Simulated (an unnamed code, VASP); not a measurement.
# Mg2Cl: VASP beside the unnamed code

The input INCAR:

```
ALGO = Normal ; EDIFF = 1E-6
EDIFFG = -0.01 ; ENCUT = 600
GGA = PE ; IBRION = 2
ISIF = 3 ; ISMEAR = 0
LASPH = True ; LCHARG = False
LREAL = False ; LWAVE = False
NELM = 60 ; NSW = 100
PREC = Accurate ; SIGMA = 0.1
```

The input KPOINTS:

```
k-points
0
Gamma
  6 6 6
```

POSCAR

```
Mg2Cl
1.0
    6.0893390582      0.0000000000      0.0000000000
   -3.0446695291      5.2735223167      0.0000000000
    0.0000000000      0.0000000000      6.9286214063
Mg Cl
6 3
Direct
    0.2390535032      0.3197293839      0.2878775903
    0.6802706161      0.9193241193      0.6212109236
    0.0806758807      0.7609464968      0.9545442570
    0.3197293839      0.2390535032      0.7121224097
    0.9193241193      0.6802706161      0.3787890764
    0.7609464968      0.0806758807      0.0454557430
    0.4795878208      0.0000000000      0.3333333333
    0.0000000000      0.4795878208      0.6666666667
    0.5204121792      0.5204121792      0.0000000000
```

Input for the unnamed code:

```yaml
crystal:
  lattice:
    - [6.0893390582, 0.0, 0.0]
    - [-3.0446695291, 5.2735223167, 0.0]
    - [0.0, 0.0, 6.9286214063]
  atoms:
    - { symbol: Mg, position: [0.2390535032, 0.3197293839, 0.2878775903] }
    - { symbol: Mg, position: [0.6802706161, 0.9193241193, 0.6212109236] }
    - { symbol: Mg, position: [0.0806758807, 0.7609464968, 0.954544257] }
    - { symbol: Mg, position: [0.3197293839, 0.2390535032, 0.7121224097] }
    - { symbol: Mg, position: [0.9193241193, 0.6802706161, 0.3787890764] }
    - { symbol: Mg, position: [0.7609464968, 0.0806758807, 0.045455743] }
    - { symbol: Cl, position: [0.4795878208, 0.0, 0.3333333333] }
    - { symbol: Cl, position: [0.0, 0.4795878208, 0.6666666667] }
    - { symbol: Cl, position: [0.5204121792, 0.5204121792, 0.0] }
basis:
  ecutwfc: 420
kpoints:
  mp_grid: { grid: [6, 6, 6] }
hamiltonian:
  xc: pbe
scf:
  occupations: { method: gaussian, width: 0.1 }
output:
  forces: true
  stress: true
  eigenvalues: true
relax:
  adjacent_minimum: "off"
  f_tol: 0.01
  max_steps: 80
  cell: { stress_tol: 0.05 }
```

Alike in both runs: task relaxation of cell and atoms; functional PBE; k mesh 6 × 6 × 6; occupations gaussian, width 0.1 eV; no spin polarisation.

```csv
,VASP,unnamed code
version,VASP 6.6.1,unnamed code
potentials or method,"VASP PAW PBE potentials, release 64 (Mg, Cl)","scalar-relativistic, plane waves, PAW"
plane-wave cutoff (eV),600,420
valence electrons in the cell,33,81
```

The unnamed code gave:

```
gap on the k mesh at the Fermi level, each at its own relaxed structure (eV)  : none
relaxed volume (Å³/atom)                                                      : 24.51
relaxed length of the cell vector where the two differ most in proportion (Å) : 6.430
```

Problem. Which values does VASP return?

Solution. gap on the k mesh at the Fermi level, each at its own relaxed structure (eV): none; relaxed volume (Å³/atom): 24.47; relaxed length of the cell vector where the two differ most in proportion (Å): 6.448.

A gap of «none» marks a metal or a gap that the smearing closes. VASP's potentials hold 33 valence electrons a cell and the unnamed code's 81, so a difference there can come from the potentials and not from the codes.

Run times:

- unnamed code: 281 s of wall time on 1 thread of an Intel Xeon 6975P-C (Granite Rapids), started by `dft run input.yaml --threads 1 --pin off --max-ram 2560MiB --backend cpu --events-out ev --progress --plain --runs-dir out`.

Each time is that of a single run on a shared host, so it is rough. The unnamed code's time covers its whole relaxation, of 12 steps. The unnamed code was a development build. These times show the scale of the cost.
